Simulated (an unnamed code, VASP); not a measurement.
TiCo3 in VASP and in the unnamed code

INCAR

```
SYSTEM = TiCo3
PREC = Accurate ; ENCUT = 520
EDIFF = 1E-6 ; ISMEAR = 0
SIGMA = 0.15 ; LREAL = .FALSE.
LASPH = .TRUE. ; NELM = 80
ALGO = Fast ; ISIF = 2
LWAVE = .FALSE. ; LCHARG = .FALSE.
GGA = PS ; NBANDS = 28
```

The input KPOINTS:

```
Automatic mesh
0
G
  12 12 12
  0 0 0
```

File POSCAR:

```
TiCo3
1.0
    3.4529205823      0.0000000000      0.0000000000
    0.0000000000      3.4529205823      0.0000000000
    0.0000000000      0.0000000000      3.4529205823
Ti Co
1 3
Direct
    0.0000000000      0.0000000000      0.0000000000
    0.0000000000      0.5000000000      0.5000000000
    0.5000000000      0.0000000000      0.5000000000
    0.5000000000      0.5000000000      0.0000000000
```

Input for the unnamed code:

```yaml
crystal:
  lattice:
    - [3.4529205823, 0.0, 0.0]
    - [0.0, 3.4529205823, 0.0]
    - [0.0, 0.0, 3.4529205823]
  atoms:
    - { symbol: Ti, position: [0.0, 0.0, 0.0] }
    - { symbol: Co, position: [0.0, 0.5, 0.5] }
    - { symbol: Co, position: [0.5, 0.0, 0.5] }
    - { symbol: Co, position: [0.5, 0.5, 0.0] }
basis:
  ecutwfc: 520.0
kpoints:
  mp_grid: { grid: [12, 12, 12] }
hamiltonian:
  xc: pbesol
scf:
  occupations: { method: gaussian, width: 0.15 }
  lower_state_search: "off"
output:
  forces: true
  stress: true
  eigenvalues: true
```

Alike in both runs: task single point; functional PBEsol; k mesh 12 × 12 × 12; occupations gaussian, width 0.15 eV; no spin polarisation.

|  | VASP | unnamed code |
| --- | --- | --- |
| version | VASP 6.6.1 | unnamed code |
| potentials or method | VASP PAW PBE potentials, release 64 (Ti_sv, Co) | scalar-relativistic, plane waves, PAW |
| plane-wave cutoff (eV) | 520 | 520 |
| valence electrons in the cell | 39 | 63 |

|  | VASP | unnamed code | unnamed code less VASP |
| --- | --- | --- | --- |
| gap on the k mesh at the Fermi level (eV) | none | none | - |
| pressure (GPa) | 16.6 | 17.6 | +1.05 |

VASP's potentials were made for PBE, not for PBEsol. A gap of «none» marks a metal or a gap that the smearing closes. The functional is the same, so the differences come from potentials, cutoffs and numerics. VASP's potentials hold 39 valence electrons a cell and the unnamed code's 63, so a difference there can come from the potentials and not from the codes.

How long it took:

- unnamed code: 2.1 s of wall time on 4 threads of an Arm Neoverse V2, started by `dft run input.yaml --threads 4 --pin off --max-ram 8192MiB --backend cpu --events-out ev --progress --plain --runs-dir out`.

Each run was timed once on a host shared with other jobs, which can slow it. A run may also have computed things that aren't shown. The unnamed code was a development build.
